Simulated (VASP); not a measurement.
Input of a VASP 6.6.1 run:

Contents of INCAR:

```
SYSTEM = GdZn
PREC = Accurate
ENCUT = 600
EDIFF = 1E-6
ISMEAR = 0
SIGMA = 0.05
LREAL = .FALSE.
LASPH = .TRUE.
NELM = 200
ALGO = Normal
ISIF = 2
LWAVE = .FALSE.
LCHARG = .TRUE.
ISPIN = 2
MAGMOM = 7.86 0
LORBIT = 11
LMAXMIX = 6
GGA = PS
LELF = .TRUE.
LVHAR = .TRUE.
NBANDS = 26
GGA_COMPAT = .FALSE.
```

File KPOINTS:

```
regular mesh
0
G
  8 8 8
  0 0 0
```

File POSCAR:

```
GdZn
1.0
    3.5383162816      0.0000000000      0.0000000000
    0.0000000000      3.5383162816      0.0000000000
    0.0000000000      0.0000000000      3.5383162816
Gd Zn
1 1
Direct
    0.0000000000      0.0000000000      0.0000000000
    0.5000000000      0.5000000000      0.5000000000
```

Potentials or basis: VASP PAW PBE potentials, release 64 (Gd, Zn).

Launch:

```bash
$ cat potpaw_PBE.64/Gd/POTCAR potpaw_PBE.64/Zn/POTCAR > POTCAR
$ mpirun -np 1 vasp_std > vasp.out
```

Problem. What does it give for the pressure?

Solution. -0.1 GPa.

Problem. Predict the site moments.

Solution. Gd +6.93; Zn +0.01 μB.

Problem. What does it give for the net moment?

Solution. 7.43 μB per cell.

Caveat: the PAW data sets were made with another functional, which shifts forces and pressure a little. The state reached can hang on the start; a lower one may exist.

Time and hardware: the PBEsol single point behind this (2 atoms in its input) needed 2.9 min of wall time on one MPI rank of Intel Xeon 8481C. The host was shared, so the time is rough.
